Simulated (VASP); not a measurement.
# GaS2 in VASP: single point with PBE

Aim: the single point of GaS2 with PBE.

Everything below comes from runs of VASP 6.6.1. Logs are shortened: lines on timing, memory, paths and dates and some standing lists are left out, and cuts for length are marked.

### 1 The cell of the first run

The cell holds a slab with vacuum, 6 atoms: a = 3.673 Å, b = 5.346 Å, c = 20.571 Å, α = 90.00°, β = 90.00°, γ = 90.00°.

### 2 Single point, PBE

Contents of INCAR:

```
PREC = Accurate
ENCUT = 400
EDIFF = 1E-6
ISMEAR = -1
SIGMA = 0.05
LREAL = False
LASPH = True
NELM = 120
ALGO = Normal
ISIF = 2
LWAVE = False
LCHARG = False
LDIPOL = True
IDIPOL = 3
DIPOL = 0.5 0.5 0.500
GGA = PE
NBANDS = 34
GGA_COMPAT = False
NELMDL = -8
```

Contents of KPOINTS:

```
regular mesh
0
Gamma
  7 5 1
```

Contents of POSCAR:

```
GaS2
1.0
    3.6726755200      0.0000000000      0.0000000000
    0.0000000000      5.3461049200      0.0000000000
    0.0000000000      0.0000000000     20.5706192800
S Ga
4 2
Direct
    0.5000000000      0.7518200300      0.3645976768
    0.0000000000      0.2417238300      0.4543709498
    0.5000000000      0.7417238300      0.5456290502
    0.0000000000      0.2518200300      0.6354023232
    0.5000000000      0.5073656600      0.4507434133
    0.0000000000      0.0073656600      0.5492565867
```

Potentials or basis: VASP PAW PBE potentials, release 64 (S, Ga_d).

Started as:

```sh
> cat potpaw_PBE.64/S/POTCAR potpaw_PBE.64/Ga_d/POTCAR > POTCAR
> mpirun -np 1 vasp_std > vasp.out
```

OUTCAR:

```text
PREC = Accurate
   ENCUT = 400
   EDIFF = 1E-6
   ISMEAR = -1
   LREAL = False
   LASPH = True
   NELM = 120
   ISIF = 2
   GGA = PE
   NELMDL = -8

 ion  position               nearest neighbor table
   1  0.500  0.752  0.365-   5 2.20
   2  0.000  0.242  0.454-   6 2.32   5 2.32   5 2.32
   3  0.500  0.742  0.546-   5 2.32   6 2.32   6 2.32
   4  0.000  0.252  0.635-   6 2.20
   5  0.500  0.507  0.451-   1 2.20   3 2.32   2 2.32   2 2.32
   6  0.000  0.007  0.549-   4 2.20   2 2.32   3 2.32   3 2.32

  LATTYP: Found a simple orthorhombic cell.
 ALAT       =     3.6726755200
 B/A-ratio  =     1.4556431383
 C/A-ratio  =     5.6009901141

  Lattice vectors:

 A1 = (   3.6726755200,   0.0000000000,   0.0000000000)
 A2 = (   0.0000000000,   5.3461049200,   0.0000000000)
 A3 = (   0.0000000000,   0.0000000000,  20.5706192800)

Analysis of symmetry for initial positions (statically):
=====================================================================
 Subroutine PRICEL returns:
 Original cell was already a primitive cell.

 Routine SETGRP: Setting up the symmetry group for a
 simple orthorhombic supercell.

 Subroutine GETGRP returns: Found  4 space group operations
 (whereof  2 operations were pure point group operations)
 out of a pool of  8 trial point group operations.

The static configuration has the point symmetry C_1h.
 The point group associated with its full space group is C_2v.

Analysis of symmetry for dynamics (positions and initial velocities):
=====================================================================
 Subroutine PRICEL returns:
 Original cell was already a primitive cell.

 Routine SETGRP: Setting up the symmetry group for a
 simple orthorhombic supercell.

 Subroutine GETGRP returns: Found  4 space group operations
 (whereof  2 operations were pure point group operations)
 out of a pool of  8 trial point group operations.

The dynamic configuration has the point symmetry C_1h.
 The point group associated with its full space group is C_2v.

 Subroutine INISYM returns: Found  4 space group operations
 (whereof  2 operations are pure point group operations),
 and found     1 'primitive' translations

----------------------------------------------------------------------------------------

                                     Primitive cell

  volume of cell :     403.8940

  direct lattice vectors                    reciprocal lattice vectors
     3.672675520  0.000000000  0.000000000     0.272281064  0.000000000  0.000000000
     0.000000000  5.346104920  0.000000000     0.000000000  0.187052072  0.000000000
     0.000000000  0.000000000 20.570619280     0.000000000  0.000000000  0.048613024

  length of vectors
     3.672675520  5.346104920 20.570619280     0.272281064  0.187052072  0.048613024

  position of ions in fractional coordinates (direct lattice)
     0.500000000  0.751820030  0.364597677
     0.000000000  0.241723830  0.454370950
     0.500000000  0.741723830  0.545629050
     0.000000000  0.251820030  0.635402323
     0.500000000  0.507365660  0.450743413
     0.000000000  0.007365660  0.549256587

  ion indices of the primitive-cell ions
   primitive index   ion index
                 1           1
                 2           2
                 3           3
                 4           4
                 5           5
                 6           6

----------------------------------------------------------------------------------------

 KPOINTS: regular mesh

Automatic generation of k-mesh.
 Grid dimensions read from file:
 generate k-points for:    7    5    1

 Generating k-lattice:

  Cartesian coordinates                     Fractional coordinates (reciprocal lattice)
     0.038897295  0.000000000  0.000000000     0.142857143  0.000000000  0.000000000
     0.000000000  0.037410414  0.000000000     0.000000000  0.200000000  0.000000000
     0.000000000  0.000000000  0.048613024     0.000000000  0.000000000  1.000000000

  Length of vectors
     0.038897295  0.037410414  0.048613024

  Shift w.r.t. Gamma in fractional coordinates (k-lattice)
     0.000000000  0.000000000  0.000000000

 Subroutine IBZKPT returns following result:
 ===========================================

 Found     12 irreducible k-points:

 Following reciprocal coordinates:
            Coordinates               Weight
  0.000000  0.000000  0.000000      1.000000
  0.142857  0.000000  0.000000      2.000000
  0.285714  0.000000  0.000000      2.000000
  0.428571  0.000000  0.000000      2.000000
  0.000000  0.200000  0.000000      2.000000
  0.142857  0.200000  0.000000      4.000000
  0.285714  0.200000  0.000000      4.000000
  0.428571  0.200000  0.000000      4.000000
  0.000000  0.400000  0.000000      2.000000
  0.142857  0.400000  0.000000      4.000000
  0.285714  0.400000  0.000000      4.000000
  0.428571  0.400000  0.000000      4.000000
   k-points           NKPTS =     12   k-points in BZ     NKDIM =     12   number of bands    NBANDS=     34
   number of dos      NEDOS =    301   number of ions     NIONS =      6
   total plane-waves  NPLWV = 120960
   dimension x,y,z NGX =    24 NGY =   36 NGZ =  140
   dimension x,y,z NGXF=    48 NGYF=   72 NGZF=  280
   ions per type =               4   2
   NGX,Y,Z   is equivalent  to a cutoff of  10.86, 11.19, 11.31 a.u.
   NGXF,Y,Z  is equivalent  to a cutoff of  21.73, 22.39, 22.63 a.u.
 SYSTEM =  unknown system
   PREC   = accura    normal or accurate (medium, high low for compatibility)
   ISTART =      0    job   : 0-new  1-cont  2-samecut
   ICHARG =      2    charge: 1-file 2-atom 10-const
   ISPIN  =      1    spin polarized calculation?
   LNONCOLLINEAR =      F non collinear calculations
   LSORBIT =      F    spin-orbit coupling
   LASPH  =      T    aspherical Exc in radial PAW
   ENCUT  =  400.0 eV  29.40 Ry    5.42 a.u.   5.99  8.72 33.55*2*pi/ulx,y,z
   NELM   =    120;   NELMIN=  2; NELMDL= -8     # of ELM steps
   EDIFF  = 0.1E-05   stopping-criterion for ELM
   LREAL  =      F    real-space projection
[... 7 lines left out ...]
   TEBEG  =    0.0;   TEEND  =   0.0 temperature during run
   PSTRESS=    0.0 pullay stress
   NELECT =      50.0000    total number of electrons
   NUPDOWN=      -1.0000    fix difference up-down
   EMIN   =  10.00;   EMAX   =-10.00  energy-range for DOS
   EFERMI =   0.00;   METHOD = LEGACY
   ISMEAR =    -1;   SIGMA  =   0.05  broadening in eV -4-tet -1-fermi 0-gaus
   EFERMI_NEDOS =   21; number of points for ismear=-14 and -15
   IALGO  =     38    algorithm
   IMIX   =      4    mixing-type and parameters
     AMIX     =   0.40;   BMIX     =  1.00
     AMIX_MAG =   1.60;   BMIX_MAG =  1.00
  volume/ion in A,a.u.               =      67.32       454.27
  Fermi-wavevector in a.u.,A,eV,Ry     =   0.815910  1.541847  9.057527  0.665709
  Thomas-Fermi vector in A             =   1.926083
   LORBIT       =      0    0 simple, 1 ext, 2 COOP (PROOUT), +10 PAW based schemes
   GGA     = PE    functional components
   LHFCALC =     F    Hartree Fock is set to
   AEXX    =    0.0000 exact exchange contribution
   IVDW    =     0    specifies the selected vdW correction
   LEPSILON=     F    determine dielectric tensor
   LRPA    =     F    only Hartree local field effects (RPA)
 non-spin polarized calculation
  energy-cutoff  :      400.00
  volume of cell :      403.89
 maximum number of plane-waves:      7382
 NGX is ok and might be reduce to    24
   NGX = 11   NGY = 17   NGZ = 67

 number of electron      50.0000021 magnetization

 dipolmoment           0.000000      0.000000     -0.000000 electrons x Angstroem

 Free energy of the ion-electron system (eV)
  ---------------------------------------------------
  ext. energy  EPLUGINS =         0.00000000
  ---------------------------------------------------
  free energy    TOTEN  =       -22.85320824 eV

  energy without entropy =      -22.76610931  energy(sigma->0) =      -22.80965878

 E-fermi :  -3.6932     XC(G=0):  -3.7139

 val. band max:       -3.7405245412   @ k =   0.2857   0.4000   0.0000
 cond. band min:      -3.6864911099   @ k =   0.1429   0.0000   0.0000
 fundamental gap:      0.0540334313
 Fermi energy:        -3.6931997555

 k-point     1 :       0.0000    0.0000    0.0000
  band No.  band energies     occupation
      1     -18.2447      2.00000
      2     -18.0955      2.00000
      3     -18.0446      2.00000
      4     -17.9668      2.00000
      5     -17.9558      2.00000
      6     -17.9306      2.00000
[... 26 lines left out ...]
     33       2.8262      0.00000
     34       3.1514      0.00000

 k-point     2 :       0.1429    0.0000    0.0000
  band No.  band energies     occupation
      1     -18.2454      2.00000
      2     -18.1169      2.00000
      3     -18.0402      2.00000
      4     -17.9886      2.00000
      5     -17.9491      2.00000
      6     -17.9321      2.00000
[... 26 lines left out ...]
     33       2.9104      0.00000
     34       3.0442      0.00000

 k-point     3 :       0.2857    0.0000    0.0000
  band No.  band energies     occupation
      1     -18.2488      2.00000
      2     -18.1742      2.00000
      3     -18.0284      2.00000
      4     -18.0014      2.00000
      5     -17.9372      2.00000
      6     -17.9315      2.00000
[... 26 lines left out ...]
     33       3.4738      0.00000
     34       3.7119      0.00000

 k-point     4 :       0.4286    0.0000    0.0000
  band No.  band energies     occupation
      1     -18.2470      2.00000
      2     -18.2241      2.00000
      3     -18.0151      2.00000
      4     -18.0060      2.00000
      5     -17.9279      2.00000
      6     -17.9274      2.00000
[... 26 lines left out ...]
     33       3.5633      0.00000
     34       3.9261      0.00000

 k-point     5 :       0.0000    0.2000    0.0000
  band No.  band energies     occupation
      1     -18.2344      2.00000
      2     -18.1133      2.00000
      3     -18.0416      2.00000
      4     -17.9802      2.00000
      5     -17.9642      2.00000
      6     -17.9351      2.00000
[... 26 lines left out ...]
     33       2.8585      0.00000
     34       3.2363      0.00000

 k-point     6 :       0.1429    0.2000    0.0000
  band No.  band energies     occupation
      1     -18.2363      2.00000
      2     -18.1326      2.00000
      3     -18.0378      2.00000
      4     -17.9956      2.00000
      5     -17.9563      2.00000
      6     -17.9367      2.00000
[... 26 lines left out ...]
     33       3.0155      0.00000
     34       3.1700      0.00000

 k-point     7 :       0.2857    0.2000    0.0000
  band No.  band energies     occupation
      1     -18.2429      2.00000
      2     -18.1827      2.00000
      3     -18.0275      2.00000
      4     -18.0052      2.00000
      5     -17.9427      2.00000
      6     -17.9354      2.00000
[... 26 lines left out ...]
     33       3.5212      0.00000
     34       3.7674      0.00000

 k-point     8 :       0.4286    0.2000    0.0000
  band No.  band energies     occupation
      1     -18.2453      2.00000
      2     -18.2268      2.00000
      3     -18.0161      2.00000
      4     -18.0087      2.00000
      5     -17.9321      2.00000
      6     -17.9310      2.00000
[... 26 lines left out ...]
     33       3.7486      0.00000
     34       4.0799      0.00000

 k-point     9 :       0.0000    0.4000    0.0000
  band No.  band energies     occupation
      1     -18.2042      2.00000
      2     -18.1583      2.00000
      3     -18.0319      2.00000
      4     -18.0128      2.00000
      5     -17.9566      2.00000
      6     -17.9456      2.00000
[... 26 lines left out ...]
     33       3.1913      0.00000
     34       3.3045      0.00000

 k-point    10 :       0.1429    0.4000    0.0000
  band No.  band energies     occupation
      1     -18.2098      2.00000
      2     -18.1706      2.00000
      3     -18.0297      2.00000
      4     -18.0145      2.00000
      5     -17.9559      2.00000
      6     -17.9468      2.00000
[... 26 lines left out ...]
     33       3.0070      0.00000
     34       3.3687      0.00000

 k-point    11 :       0.2857    0.4000    0.0000
  band No.  band energies     occupation
      1     -18.2265      2.00000
      2     -18.2035      2.00000
      3     -18.0236      2.00000
      4     -18.0149      2.00000
      5     -17.9470      2.00000
      6     -17.9430      2.00000
[... 26 lines left out ...]
     33       3.3733      0.00000
     34       3.5918      0.00000

 k-point    12 :       0.4286    0.4000    0.0000
  band No.  band energies     occupation
      1     -18.2403      2.00000
      2     -18.2333      2.00000
      3     -18.0171      2.00000
      4     -18.0142      2.00000
      5     -17.9371      2.00000
      6     -17.9363      2.00000
[... 26 lines left out ...]
     33       3.7156      0.00000
     34       3.7191      0.00000

------------------------ aborting loop because EDIFF is reached ----------------------------------------

 vacuum level on the upper side and lower side of the slab       (xc-potential included)        -0.145        -0.145

  FORCE on cell =-STRESS in cart. coord.  units (eV):
  Direction    XX          YY          ZZ          XY          YZ          ZX
  --------------------------------------------------------------------------------------
  -------------------------------------------------------------------------------------
  Total       -3.5305241      0.4281719      1.9523092      0.0000000      0.0000000      0.0000000
  in kB      -14.0049755      1.6984837      7.7444712      0.0000000      0.0000000      0.0000000
  external PRESSURE =      -1.5206735 kB  Pullay stress =       0.0000000 kB

 VOLUME and BASIS-vectors are now :
 -----------------------------------------------------------------------------
  energy-cutoff  :      400.00
  volume of cell :      403.89
      direct lattice vectors                 reciprocal lattice vectors
     3.672675520  0.000000000  0.000000000     0.272281064  0.000000000  0.000000000
     0.000000000  5.346104920  0.000000000     0.000000000  0.187052072  0.000000000
     0.000000000  0.000000000 20.570619280     0.000000000  0.000000000  0.048613024

 POSITION                                       TOTAL-FORCE (eV/Angst)
 -----------------------------------------------------------------------------------
      1.83634      4.01931      7.50000         0.000000     -0.009813     -0.123420
      0.00000      1.29228      9.34669         0.000000     -0.109721     -0.516664
      1.83634      3.96533     11.22393         0.000000     -0.109721      0.516664
      0.00000      1.34626     13.07062         0.000000     -0.009813      0.123420
      1.83634      2.71243      9.27207         0.000000      0.119533     -0.208162
      0.00000      0.03938     11.29855         0.000000      0.119533      0.208162
 -----------------------------------------------------------------------------------
    total drift:                                0.000000      0.000162     -0.000011

  FREE ENERGIE OF THE ION-ELECTRON SYSTEM (eV)
  ---------------------------------------------------
  free  energy   TOTEN  =       -22.8532082424 eV

  energy  without entropy=      -22.7661093133  energy(sigma->0) =      -22.80965878

 vacuum level on the upper side and lower side of the slab         3.068         3.068
```

Wall time 3 min (1 thread of Intel Xeon (Emerald Rapids), shared host); peak memory 0.38 GiB.

Results:

| Quantity | Value |
| --- | --- |
| Free energy | -22.8532 eV |
| Largest force | 0.528 eV/Å |
| Band gap on the k mesh | zero (bands 25 and 26 overlap by 0.54 eV) |

Forces on the atoms (eV/Å):
```
S    0.000 -0.010 -0.123
S    0.000 -0.110 -0.517
S    0.000 -0.110  0.517
S    0.000 -0.010  0.123
Ga   0.000  0.120 -0.208
Ga   0.000  0.120  0.208
```

The gap in the log of VASP goes by the Fermi energy; the results here count the filled bands.